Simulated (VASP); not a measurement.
RbCl: electric field gradients with PBE

Crystal: RbCl.

```
CELL_PARAMETERS angstrom
0.00000 3.25203 3.25203
3.25203 0.00000 3.25203
3.25203 3.25203 0.00000
ATOMIC_POSITIONS crystal
Rb 0.00000 0.00000 0.00000
Cl 0.50000 0.50000 0.50000
```

```
Program                : VASP 6.6.1
Task                   : electric field gradients
Functional             : PBE
Potentials or basis    : VASP PAW PBE potentials, release 64 (Rb_sv, Cl)
Cutoff                 : 400 eV
k mesh                 : 6 × 6 × 6
Occupations            : fermi-dirac, width 0.03 eV
Spin                   : no spin polarisation
Dipole correction      : no
Further INCAR settings : ALGO = Normal; EDIFF = 1e-08; NBANDS = 15
```

The pressure is 1.6 GPa. The band gap on the k mesh is 5.11 eV and the largest electric field gradient by atom is under 0.05 V/Å² on every atom.

Levels at points of the mesh, in eV from the valence-band top:
```
           k point  band 6  band 7  band 8  band 9  band 10  band 11
(0.00, 0.00, 0.00)    0.00    0.00    0.00    5.11     8.01     8.01
(0.50, 0.00, 0.00)   -0.92   -0.37   -0.37    7.87     8.11    10.28
(0.50, 0.50, 0.00)   -0.32   -0.10   -0.10    6.18     8.23     9.91
```

Run time: 28 s on 1 thread of Intel Xeon 8259CL, on a shared host, peak memory 0.16 GiB.
